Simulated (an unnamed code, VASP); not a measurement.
**HfSnO4 in VASP and in the unnamed code**

```xyz
6
Lattice="3.4289 -3.4552 0.0000 3.4289 3.4552 0.0000 0.0000 0.0000 3.2277" Properties=species:S:1:pos:R:3 pbc="T T T"
Hf    0.0000    0.0000    0.0000
Sn    3.4289    0.0000    1.6138
O     1.3329    0.0000    1.6138
O     3.4289   -1.3430    0.0000
O     3.4289    1.3430    0.0000
O     5.5249    0.0000    1.6138
```

Alike in both runs: functional PBE; k mesh 6 × 6 × 8; occupations gaussian, width 0.02 eV; no spin polarisation.

The unnamed code relaxed the structure, and its values are those at the end. VASP's run is a single point on that final structure, the one shown.

|  | VASP | unnamed code |
| --- | --- | --- |
| version | VASP 6.6.1 | unnamed code |
| potentials or method | VASP PAW PBE potentials, release 64 (Hf_pv, Sn_d, O) | scalar-relativistic, plane waves, PAW |
| plane-wave cutoff (eV) | 520 | 420 |
| valence electrons in the cell | 48 | 64 |

The unnamed code gave:

| Item | Value |
| --- | --- |
| gap on the k mesh at the Fermi level (eV) | 2.16 |
| least direct gap on the mesh (eV) | 2.16 |
| pressure (GPa) | 0.0 |
| rms of the force components (eV/Å) | 0.002 |

**Question.** Which values does VASP return?

**Answer.** gap on the k mesh at the Fermi level (eV): 2.13; least direct gap on the mesh (eV): 2.13; pressure (GPa): -1.1; rms of the force components (eV/Å): 0.098.

VASP's potentials hold 48 valence electrons a cell and the unnamed code's 64, so a difference there can come from the potentials and not from the codes.

Spin-orbit coupling is off throughout.

Time and hardware:

|  | VASP | unnamed code |
| --- | --- | --- |
| wall time | not given | 8.8 s |
| run on | 1 core | 1 thread |
| processor | Intel Xeon 8481C | AMD EPYC 9R45 (Zen 5) |
| launch command | `mpirun -np 1 vasp_std > vasp.out` | `dft run input.yaml --threads 1 --pin off --max-ram 2560MiB --backend cpu --events-out ev --progress --plain --runs-dir out` |

Each time is that of a single run on a host shared with other jobs, which can slow it. The unnamed code's time covers its whole relaxation, of 2 steps. The unnamed code was a development build. These times show the scale of the cost.
